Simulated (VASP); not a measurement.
**TePt: single point with PBEsol+D3(BJ)**

TePt:

```
Te Pt
1.0
     4.07413    0.00000    0.00000
    -2.03706    3.52830    0.00000
     0.00000    0.00000    5.39715
Te Pt
2 2
Cartesian
  0.0000 2.3522 1.3493
  2.0371 1.1761 4.0479
  0.0000 0.0000 0.0000
  0.0000 0.0000 2.6986
```

| Property | Result |
| --- | --- |
| Program | VASP 6.6.1 |
| Task | single point |
| Functional | PBEsol |
| Dispersion | D3(BJ) |
| Potentials or basis | VASP PAW PBE potentials, release 64 (Te, Pt) |
| Cutoff | 500 eV |
| k mesh | 7 × 7 × 4 |
| Occupations | methfessel-paxton, width 0.2 eV |
| Spin | no spin polarisation |
| Dipole correction | no |
| Further INCAR settings | ALGO = Normal; EDIFF = 1e-06; NBANDS = 24 |

```yaml
Pressure: 11.7 GPa
Band_gap_on_the_k_mesh: zero (bands 16 and 17 overlap by 1.42 eV)
Dispersion_energy_per_atom: -0.648 eV
```

Stress tensor (GPa, compression positive):
```
11.97  0.00  0.00
 0.00 11.97  0.00
 0.00  0.00 11.07
```

Levels at points of the mesh, in eV from the Fermi level:
```csv
k point,band 12,band 13,band 14,band 15,band 16,band 17,band 18,band 19,band 20,band 21
"(0.00, 0.00, 0.00)",-2.20,-1.74,-1.74,0.36,0.75,1.48,2.48,2.65,2.65,4.50
"(0.00, 0.00, 0.50)",-3.91,-2.64,-2.64,1.22,1.22,1.22,1.22,4.50,4.50,5.49
```

It took 35 s on 1 thread of Intel(R) Xeon(R) Processor (Emerald Rapids) (shared host), peak memory 0.21 GiB.

Caveat: three body term missing; the cell stands under pressure; the PAW data sets were made with another functional, which shifts forces and pressure a little; spin-orbit coupling is left out, which moves the levels of the heavy elements.
